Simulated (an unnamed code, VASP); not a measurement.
## LiC2 in VASP and in the unnamed code

Contents of INCAR:

```
PREC = Accurate ; ENCUT = 600
EDIFF = 1E-7 ; ISMEAR = 0
SIGMA = 0.1 ; LREAL = F
LASPH = T ; NELM = 80
ALGO = Normal ; ISIF = 3
LWAVE = F ; LCHARG = F
GGA = PE ; IBRION = 2
NSW = 90 ; EDIFFG = -0.04
```

The input KPOINTS:

```
regular mesh
0
Gamma
  6 6 4
```

File POSCAR:

```
LiC2
1.0
    2.6799703300      0.0000000000      0.0000000000
   -1.3399851600      2.3209223800      0.0000000000
    0.0000000000      0.0000000000      4.2246580700
Li C
1 2
Direct
    0.0000000000      0.0000000000      0.0000000000
    0.6666666700      0.3333333300      0.7249647000
    0.6666666700      0.3333333300      0.2750353000
```

Input for the unnamed code:

```yaml
crystal:
  lattice:
    - [2.67997033, 0.0, 0.0]
    - [-1.33998516, 2.32092238, 0.0]
    - [0.0, 0.0, 4.22465807]
  atoms:
    - { symbol: Li, position: [0.0, 0.0, 0.0] }
    - { symbol: C, position: [0.66666667, 0.33333333, 0.7249647] }
    - { symbol: C, position: [0.66666667, 0.33333333, 0.2750353] }
basis:
  ecutwfc: 420
kpoints:
  mp_grid: { grid: [6, 6, 4] }
hamiltonian:
  xc: pbe
scf:
  occupations: { method: gaussian, width: 0.1 }
  lower_state_search: "off"
output:
  forces: true
  stress: true
  eigenvalues: true
relax:
  adjacent_minimum: "off"
  f_tol: 0.04
  max_steps: 70
  cell: { stress_tol: 0.4 }
```

Alike in both runs: task relaxation of cell and atoms; functional PBE; k mesh 6 × 6 × 4; occupations gaussian, width 0.1 eV; no spin polarisation.

```csv
,VASP,unnamed code
version,VASP 6.6.1,unnamed code
potentials or method,"VASP PAW PBE potentials, release 64 (Li_sv, C), cutoff 600 eV","scalar-relativistic, plane waves, PAW"
valence electrons in the cell,11,11
```

```tsv
	VASP	unnamed code	unnamed code less VASP
gap on the k mesh at the Fermi level, each at its own relaxed structure (eV)	none	none	-
relaxed volume (Å³/atom)	11.77	11.99	+0.216
relaxed cell length with the largest relative difference (Å)	3.104	3.126	+0.0225
```

A gap of «none» marks a metal or a gap that the smearing closes.

The k mesh is coarse, so the values compare programs but aren't converged. Noted on VASP's run: the cutoff is short for stress, so the pressure is rough; the volume moved by over 15 %.

Run times:

- unnamed code: 17 s of wall time on 1 thread of an Arm Neoverse V1, started by `dft run input.yaml --threads 1 --pin off --max-ram 2560MiB --backend cpu --events-out ev --progress --plain --runs-dir out`.

Each run was timed once on a shared host, so it is rough. The unnamed code's time covers its whole relaxation, of 18 steps. The unnamed code was a development build.
